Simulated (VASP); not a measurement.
Here is a VASP 6.6.1 calculation.

File INCAR:

```
SYSTEM = VN2
PREC = Accurate
ENCUT = 520
EDIFF = 1E-8
ISMEAR = -1
SIGMA = 0.05
LREAL = .FALSE.
LASPH = .TRUE.
NELM = 150
ALGO = Normal
ISIF = 2
LWAVE = .FALSE.
LCHARG = .FALSE.
ISPIN = 2
MAGMOM = 1.5 1.5 0 0 0 0
LORBIT = 11
LMAXMIX = 4
GGA = PE
LEFG = .TRUE.
NBANDS = 36
KPAR = 2
```

File KPOINTS:

```
Automatic mesh
0
G
  11 11 11
  0 0 0
```

POSCAR

```
VN2
1.0
   -2.1507500000      2.1507500000      2.4913500000
    2.1507500000     -2.1507500000      2.4913500000
    2.1507500000      2.1507500000     -2.4913500000
V N
2 4
Direct
    0.2500000000      0.2500000000      0.0000000000
    0.7500000000      0.7500000000      0.0000000000
    0.1151000000      0.6151000000      0.7302000000
    0.6151000000      0.8849000000      0.5000000000
    0.8849000000      0.3849000000      0.2698000000
    0.3849000000      0.1151000000      0.5000000000
```

Potentials or basis: VASP PAW PBE potentials, release 64 (V_sv, N).

Launch:

```bash
$ cat potpaw_PBE.64/V_sv/POTCAR potpaw_PBE.64/N/POTCAR > POTCAR
$ mpirun -np 2 vasp_std > vasp.out
```

(1) Predict the net moment.

(2) What does it give for the band gap on the k mesh?

Answers

(1) 0.00 μB per cell.

(2) zero (filled and empty bands overlap).

Caveat: the moments typed at the start vanished in this run; without QUAD_EFG the Cq values of the log hold for a quadrupole moment of 1 mb, not for the nuclei.

Timing: the VASP run behind this (6 atoms in its input) took 4.5 min (wall time) on 2 MPI ranks of Intel Xeon Platinum 8488C (Sapphire Rapids). The host was shared with other jobs, which can slow a run.
